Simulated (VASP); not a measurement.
Here is a VASP 6.6.1 calculation.

Contents of INCAR:

```
SYSTEM = GeBi3
ALGO = Normal
EDIFF = 1E-7
EDIFFG = -0.03
ENCUT = 500
GGA = PE
GGA_COMPAT = .False.
IBRION = 2
ISIF = 3
ISMEAR = -1
LASPH = .True.
LCHARG = .False.
LREAL = .False.
LWAVE = .False.
NELM = 120
NELMIN = 4
NSW = 80
PREC = Accurate
SIGMA = 0.05
```

Contents of KPOINTS:

```
k-points
0
Gamma
  6 6 6
  0 0 0
```

POSCAR

```
GeBi3
1.0
    0.0000000000      3.8650000000      3.8650000000
    3.8650000000      0.0000000000      3.8650000000
    3.8650000000      3.8650000000      0.0000000000
Ge Bi
1 3
Direct
    0.0000000000      0.0000000000      0.0000000000
    0.5000000000      0.5000000000      0.5000000000
    0.2500000000      0.2500000000      0.2500000000
    0.7500000000      0.7500000000      0.7500000000
```

Potentials or basis: VASP PAW PBE potentials, release 64 (Ge_d, Bi_d).

The run is started by

```bash
$ cat potpaw_PBE.64/Ge_d/POTCAR potpaw_PBE.64/Bi_d/POTCAR > POTCAR
$ mpirun -np 1 vasp_std > vasp.out
```

(1) Estimate the relaxed volume.

(2) Predict the space group after relaxing (to 0.1 Å).

(3) Estimate the band gap on the k mesh.

(4) Predict the relaxed cell.

Answers

(1) 29.44 Å³/atom.

(2) Fm-3m (No. 225).

(3) zero (an odd number of electrons rules out a gap without spin polarisation).

(4) a = 5.502 Å, b = 5.502 Å, c = 5.502 Å, α = 60.00°, β = 60.00°, γ = 60.00°.

Caveat: spin-orbit coupling is left out, which moves the levels of the heavy elements.

The PBE cell relaxation behind this (4 atoms in its input) took 2.6 min on one MPI rank of Intel Xeon 8259CL. The host was shared, so the time is rough.
